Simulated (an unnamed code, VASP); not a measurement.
TaB3Mo2 in VASP and in the unnamed code

Contents of INCAR:

```
SYSTEM = TaB3Mo2
PREC = Accurate
ENCUT = 520
EDIFF = 1E-7
ISMEAR = 0
SIGMA = 0.1
LREAL = .False.
LASPH = .True.
NELM = 60
ALGO = Normal
ISIF = 2
LWAVE = .False.
LCHARG = .False.
GGA = PE
NBANDS = 33
```

KPOINTS

```
Automatic mesh
0
Gamma
  6 6 4
  0 0 0
```

Contents of POSCAR:

```
TaB3Mo2
1.0
    3.5304189600      0.0000000000      0.0000000000
   -1.7652094800      3.0574325100      0.0000000000
    0.0000000000      0.0000000000      5.9150089100
Ta B Mo
1 3 2
Direct
    0.0000000000      0.0000000000      0.0000000000
    0.6666666700      0.3333333300      0.3462188200
    0.3333333300      0.6666666700      0.6537811800
    0.0000000000      0.0000000000      0.5000000000
    0.6666666700      0.3333333300      0.7006975400
    0.3333333300      0.6666666700      0.2993024600
```

Input for the unnamed code:

```yaml
crystal:
  lattice:
    - [3.53041896, 0.0, 0.0]
    - [-1.76520948, 3.05743251, 0.0]
    - [0.0, 0.0, 5.91500891]
  atoms:
    - { symbol: Ta, position: [0.0, 0.0, 0.0] }
    - { symbol: B, position: [0.66666667, 0.33333333, 0.34621882] }
    - { symbol: B, position: [0.33333333, 0.66666667, 0.65378118] }
    - { symbol: B, position: [0.0, 0.0, 0.5] }
    - { symbol: Mo, position: [0.66666667, 0.33333333, 0.70069754] }
    - { symbol: Mo, position: [0.33333333, 0.66666667, 0.29930246] }
basis:
  ecutwfc: 420
kpoints:
  mp_grid: { grid: [6, 6, 4] }
hamiltonian:
  xc: pbe
scf:
  occupations: { method: gaussian, width: 0.1 }
  lower_state_search: "off"
output:
  forces: true
  stress: true
  eigenvalues: true
```

Change from the starting cell: species swapped into the Eu2H3Cl type (P-3m1, No. 164).

Alike in both runs: task single point; functional PBE; k mesh 6 × 6 × 4; occupations gaussian, width 0.1 eV; no spin polarisation.

```csv
,VASP,unnamed code
version,VASP 6.6.1,unnamed code
potentials or method,"VASP PAW PBE potentials, release 64 (Ta_pv, B, Mo_sv)","scalar-relativistic, plane waves, PAW"
plane-wave cutoff (eV),520,420
valence electrons in the cell,48,50
```

|  | VASP | unnamed code | unnamed code less VASP |
| --- | --- | --- | --- |
| gap on the k mesh at the Fermi level (eV) | none | none | - |
| rms of the force components (eV/Å) | 0.923 | 0.924 | +0.0013 |

Atom by atom the forces differ by 0.010 eV/Å (rms over components). A gap of «none» marks a metal or a gap that the smearing closes. With one functional, cell and mesh, what is left measures potentials, basis and numerics. VASP's potentials hold 48 valence electrons a cell and the unnamed code's 50, so a difference there can come from the potentials and not from the codes.

Neither program's run includes spin-orbit coupling.

Cost of the runs:

|  | VASP | unnamed code |
| --- | --- | --- |
| wall time | not given | 2.7 s |
| run on | 1 core | 1 thread |
| processor | Intel Xeon 6975P-C (Granite Rapids) | Arm Neoverse V1 |
| launch command | `mpirun -np 1 vasp_std > vasp.out` | `dft run input.yaml --threads 1 --pin off --max-ram 2560MiB --backend cpu --events-out ev --progress --plain --runs-dir out` |

Each time is that of a single run on a shared host, so it is rough. A run may also have computed things that aren't shown. The unnamed code was a development build.
